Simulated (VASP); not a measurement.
# Ir (Fm-3m) in VASP: notebook

The runs below take Ir through relaxation of cell and atoms, single point, with LDA.

All numbers are computed with VASP 6.6.1; they aren't measurements. Logs are shortened: lines on timing, memory, paths and dates and some standing lists are left out, and cuts for length are marked.

**1. The cell of the first run**

Symmetry: Fm-3m, No. 225, cubic system. Conventional cell: a = 3.570 Å, b = 3.570 Å, c = 3.570 Å, α = 90.00°, β = 90.00°, γ = 90.00°. Ir (site symmetry m-3m) has 12 Ir at 2.52 Å within 3.3 Å.

**2. Relaxation of cell and atoms, LDA, target pressure 130 GPa, at which the enthalpy is minimised**

Contents of INCAR:

```
SYSTEM = Ir
ALGO = Normal ; EDIFF = 1E-7
EDIFFG = -0.005 ; ENCUT = 500
GGA_COMPAT = .False. ; IBRION = 2
ISIF = 3 ; ISMEAR = -1
LASPH = .True. ; LCHARG = .False.
LREAL = .False. ; LWAVE = .False.
NELM = 120 ; NELMIN = 4
NSW = 60 ; PREC = Accurate
PSTRESS = 1300.0 ; SIGMA = 0.08
```

Contents of KPOINTS:

```
k-points
0
Gamma
  18 18 18
  0 0 0
```

Contents of POSCAR:

```
Ir
1.0
    0.0000000000      1.7851673856      1.7851673856
    1.7851673856      0.0000000000      1.7851673856
    1.7851673856      1.7851673856      0.0000000000
Ir
1
Direct
    0.0000000000      0.0000000000      0.0000000000
```

Potentials or basis: VASP PAW LDA potentials, release 64 (Ir).

On the command line:

```
$ cat potpaw_LDA.64/Ir/POTCAR > POTCAR
$ mpirun -np 1 vasp_std > vasp.out
```

OUTCAR:

```text
SYSTEM = Ir
   EDIFF = 1E-7
   EDIFFG = -0.005
   ENCUT = 500
   IBRION = 2
   ISIF = 3
   ISMEAR = -1
   LASPH = .True.
   LREAL = .False.
   NELM = 120
   NELMIN = 4
   NSW = 60
   PREC = Accurate
   PSTRESS = 1300.0

 ion  position               nearest neighbor table
   1  0.000  0.000  0.000-

  LATTYP: Found a face centered cubic cell.
 ALAT       =     3.5703347712

  Lattice vectors:

 A1 = (   0.0000000000,   1.7851673856,   1.7851673856)
 A2 = (   1.7851673856,   0.0000000000,   1.7851673856)
 A3 = (   1.7851673856,   1.7851673856,   0.0000000000)

Analysis of symmetry for initial positions (statically):
=====================================================================
 Subroutine PRICEL returns:
 Original cell was already a primitive cell.

 Routine SETGRP: Setting up the symmetry group for a
 face centered cubic supercell.

 Subroutine GETGRP returns: Found 48 space group operations
 (whereof 48 operations were pure point group operations)
 out of a pool of 48 trial point group operations.

The static configuration has the point symmetry O_h .

Analysis of symmetry for dynamics (positions and initial velocities):
=====================================================================
 Subroutine PRICEL returns:
 Original cell was already a primitive cell.

 Routine SETGRP: Setting up the symmetry group for a
 face centered cubic supercell.

 Subroutine GETGRP returns: Found 48 space group operations
 (whereof 48 operations were pure point group operations)
 out of a pool of 48 trial point group operations.

The dynamic configuration has the point symmetry O_h .

 Subroutine INISYM returns: Found 48 space group operations
 (whereof 48 operations are pure point group operations),
 and found     1 'primitive' translations

----------------------------------------------------------------------------------------

                                     Primitive cell

  volume of cell :      11.3780

  direct lattice vectors                    reciprocal lattice vectors
     0.000000000  1.785167386  1.785167386    -0.280085780  0.280085780  0.280085780
     1.785167386  0.000000000  1.785167386     0.280085780 -0.280085780  0.280085780
     1.785167386  1.785167386  0.000000000     0.280085780  0.280085780 -0.280085780

  length of vectors
     2.524607928  2.524607928  2.524607928     0.485122802  0.485122802  0.485122802

  position of ions in fractional coordinates (direct lattice)
     0.000000000  0.000000000  0.000000000

  ion indices of the primitive-cell ions
   primitive index   ion index
                 1           1

----------------------------------------------------------------------------------------

 KPOINTS: k-points

Automatic generation of k-mesh.
 Grid dimensions read from file:
 generate k-points for:   18   18   18

 Generating k-lattice:

  Cartesian coordinates                     Fractional coordinates (reciprocal lattice)
    -0.015560321  0.015560321  0.015560321     0.055555556  0.000000000  0.000000000
     0.015560321 -0.015560321  0.015560321     0.000000000  0.055555556  0.000000000
     0.015560321  0.015560321 -0.015560321     0.000000000  0.000000000  0.055555556

  Length of vectors
     0.026951267  0.026951267  0.026951267

  Shift w.r.t. Gamma in fractional coordinates (k-lattice)
     0.000000000  0.000000000  0.000000000

 Subroutine IBZKPT returns following result:
 ===========================================

 Found    195 irreducible k-points:

 Following reciprocal coordinates:
            Coordinates               Weight
  0.000000  0.000000  0.000000      1.000000
  0.055556  0.000000  0.000000      8.000000
  0.111111  0.000000  0.000000      8.000000
  0.166667  0.000000  0.000000      8.000000
  0.222222  0.000000  0.000000      8.000000
  0.277778  0.000000  0.000000      8.000000
[... 16 lines left out ...]
 -0.277778  0.055556  0.000000     24.000000
 -0.222222  0.055556  0.000000     24.000000
 [... further k-points ...]
   k-points           NKPTS =    195   k-points in BZ     NKDIM =    195   number of bands    NBANDS=      8
   number of dos      NEDOS =    301   number of ions     NIONS =      1
   total plane-waves  NPLWV =   5832
   dimension x,y,z NGX =    18 NGY =   18 NGZ =   18
   dimension x,y,z NGXF=    36 NGYF=   36 NGZF=   36
   ions per type =               1
   NGX,Y,Z   is equivalent  to a cutoff of  11.85, 11.85, 11.85 a.u.
   NGXF,Y,Z  is equivalent  to a cutoff of  23.71, 23.71, 23.71 a.u.
 SYSTEM =  Ir
   PREC   = accura    normal or accurate (medium, high low for compatibility)
   ISTART =      0    job   : 0-new  1-cont  2-samecut
   ICHARG =      2    charge: 1-file 2-atom 10-const
   ISPIN  =      1    spin polarized calculation?
   LNONCOLLINEAR =      F non collinear calculations
   LSORBIT =      F    spin-orbit coupling
   LASPH  =      T    aspherical Exc in radial PAW
   ENCUT  =  500.0 eV  36.75 Ry    6.06 a.u.   4.60  4.60  4.60*2*pi/ulx,y,z
   NELM   =    120;   NELMIN=  4; NELMDL= -5     # of ELM steps
   EDIFF  = 0.1E-06   stopping-criterion for ELM
   LREAL  =      F    real-space projection
   EDIFFG = -.5E-02   stopping-criterion for IOM
   NSW    =     60    number of steps for IOM
   IBRION =      2    ionic relax: 0-MD 1-quasi-New 2-CG
   NFREE  =      1    steps in history (QN), initial steepest desc. (CG)
   ISIF   =      3    stress and relaxation
   ISYM   =      2    0-nonsym 1-usesym 2-fastsym
   POTIM  = 0.5000    time-step for ionic-motion
   TEBEG  =    0.0;   TEEND  =   0.0 temperature during run
   PSTRESS= 1300.0 pullay stress
   NELECT =       9.0000    total number of electrons
   NUPDOWN=      -1.0000    fix difference up-down
   EMIN   =  10.00;   EMAX   =-10.00  energy-range for DOS
   EFERMI =   0.00;   METHOD = LEGACY
   ISMEAR =    -1;   SIGMA  =   0.08  broadening in eV -4-tet -1-fermi 0-gaus
   EFERMI_NEDOS =   21; number of points for ismear=-14 and -15
   IALGO  =     38    algorithm
   IMIX   =      4    mixing-type and parameters
     AMIX     =   0.40;   BMIX     =  1.00
     AMIX_MAG =   1.60;   BMIX_MAG =  1.00
  volume/ion in A,a.u.               =      11.38        76.78
  Fermi-wavevector in a.u.,A,eV,Ry     =   1.514026  2.861095 31.188299  2.292275
  Thomas-Fermi vector in A             =   2.623739
   LORBIT       =      0    0 simple, 1 ext, 2 COOP (PROOUT), +10 PAW based schemes
   GGA     = CA    functional components
   LHFCALC =     F    Hartree Fock is set to
   AEXX    =    0.0000 exact exchange contribution
   IVDW    =     0    specifies the selected vdW correction
   LEPSILON=     F    determine dielectric tensor
   LRPA    =     F    only Hartree local field effects (RPA)
 conjugate gradient relaxation of ions
 non-spin polarized calculation
  energy-cutoff  :      500.00
  volume of cell :       11.38
 maximum number of plane-waves:       302
   NGX =  9   NGY =  9   NGZ =  9

--------------------------------------- Ionic step        1  -------------------------------------------

 number of electron       9.0000000 magnetization

 Free energy of the ion-electron system (eV)
  ---------------------------------------------------
  ext. energy  EPLUGINS =         0.00000000
  ---------------------------------------------------
  free energy    TOTEN  =        -9.45318400 eV

  energy without entropy =       -9.43936709  energy(sigma->0) =       -9.44627555

------------------------ aborting loop because EDIFF is reached ----------------------------------------

  FORCE on cell =-STRESS in cart. coord.  units (eV):
  Direction    XX          YY          ZZ          XY          YZ          ZX
  --------------------------------------------------------------------------------------
  -------------------------------------------------------------------------------------
  Total        9.5928744      9.5928744      9.5928744      0.0000000      0.0000000      0.0000000
  in kB     1350.8045398   1350.8045398   1350.8045398      0.0000000      0.0000000      0.0000000
  external PRESSURE =      50.8045398 kB  Pullay stress =    1300.0000000 kB
[... 96 lines left out ...]
  enthalpy is  TOTEN    =        -0.2220287658 eV   P V=        9.2810264699

--------------------------------------- Ionic step        4  -------------------------------------------

 number of electron       9.0000001 magnetization

 Free energy of the ion-electron system (eV)
  ---------------------------------------------------
  ext. energy  EPLUGINS =         0.00000000
  ---------------------------------------------------
  free energy    TOTEN  =        -9.50182623 eV

  energy without entropy =       -9.48788950  energy(sigma->0) =       -9.49485787

 E-fermi :  14.5325     XC(G=0): -15.3934

 val. band max:       14.5207573112   @ k =   0.5000   0.2222   0.1111
 cond. band min:      14.5733991457   @ k =  -0.2778   0.3333   0.1111
 fundamental gap:      0.0526418345
 Fermi energy:        14.5325380803

 k-point     1 :       0.0000    0.0000    0.0000
  band No.  band energies     occupation
      1       0.9591      2.00000
      2       9.0806      2.00000
      3       9.0806      2.00000
      4       9.0806      2.00000
      5      12.8751      2.00000
      6      12.8751      2.00000
      7      28.1367      0.00000
      8      35.0356      0.00000
[... 243 lines left out ...]
 k-point    24 :      -0.2222    0.0556    0.0000
  band No.  band energies     occupation
      1       3.5589      2.00000
      2       8.2946      2.00000
      3       9.6988      2.00000
      4       9.8084      2.00000
      5      12.3733      2.00000
      6      13.6227      1.99998
      7      29.0532      0.00000
      8      32.8638      0.00000

 [... further k-points ...]

------------------------ aborting loop because EDIFF is reached ----------------------------------------

  FORCE on cell =-STRESS in cart. coord.  units (eV):
  Direction    XX          YY          ZZ          XY          YZ          ZX
  --------------------------------------------------------------------------------------
  -------------------------------------------------------------------------------------
  Total        9.2790477      9.2790477      9.2790477      0.0000000      0.0000000      0.0000000
  in kB     1299.8950641   1299.8950641   1299.8950641      0.0000000      0.0000000      0.0000000
  external PRESSURE =      -0.1049359 kB  Pullay stress =    1300.0000000 kB
[... 16 lines left out ...]
  FREE ENERGIE OF THE ION-ELECTRON SYSTEM (eV)
  ---------------------------------------------------
  free  energy   TOTEN  =        -9.5018262280 eV

  energy  without entropy=       -9.4878895028  energy(sigma->0) =       -9.49485787

  enthalpy is  TOTEN    =        -0.2220294504 eV   P V=        9.2797967776

 reached required accuracy - stopping structural energy minimisation
```

Wall time 29 s (1 thread of Intel Xeon 8481C, shared host); peak memory 0.14 GiB.

Results:

- Free energy: -9.5018 eV
- Relaxed volume: 11.44 Å³/atom
- Relaxed cell: a = 2.529 Å, b = 2.529 Å, c = 2.529 Å, α = 60.00°, β = 60.00°, γ = 60.00°
- Space group after relaxing (to 0.1 Å): Fm-3m (No. 225)
- Energy change on relaxing (the run minimises the enthalpy): -48.6 meV/atom
- Ionic steps: 4
- Pressure after relaxing: 130.0 GPa
- Band gap on the k mesh: zero (an odd number of electrons rules out a gap without spin polarisation)

Step by step:
```csv
step,energy change (eV),largest force (eV/Å),pressure (GPa),volume (Å³)
1,0.0000,0.0000,135.08,11.38
2,-0.4180,0.0000,88.53,11.98
3,-0.0499,0.0000,129.87,11.44
4,-0.0486,0.0000,129.99,11.44
```

Final structure:
```yaml
crystal:
  lattice:
    - [0.00000, 1.78824, 1.78824]
    - [1.78824, 0.00000, 1.78824]
    - [1.78824, 1.78824, 0.00000]
  atoms:
    - { symbol: Ir, position: [0.00000, 0.00000, 0.00000] }
```

Levels at points of the mesh, in eV from the Fermi level:
```tsv
k point	band 1	band 2	band 3	band 4	band 5	band 6	band 7	band 8
(0.00, 0.00, 0.00)	-13.57	-5.45	-5.45	-5.45	-1.66	-1.66	13.60	20.50
(0.50, 0.00, 0.00)	-10.70	-5.62	-5.62	-1.18	1.30	1.30	9.77	13.22
(0.50, 0.50, 0.00)	-10.80	-10.12	1.30	1.88	2.14	2.14	12.74	12.74
```

Caveat: the cell is relaxed towards a set pressure, so the run minimises the enthalpy, not the energy; spin-orbit coupling is left out, which moves the levels of the heavy elements.

(Continued in part 2 of 2.)

The gap in the log of VASP goes by the Fermi energy; the results here count the filled bands.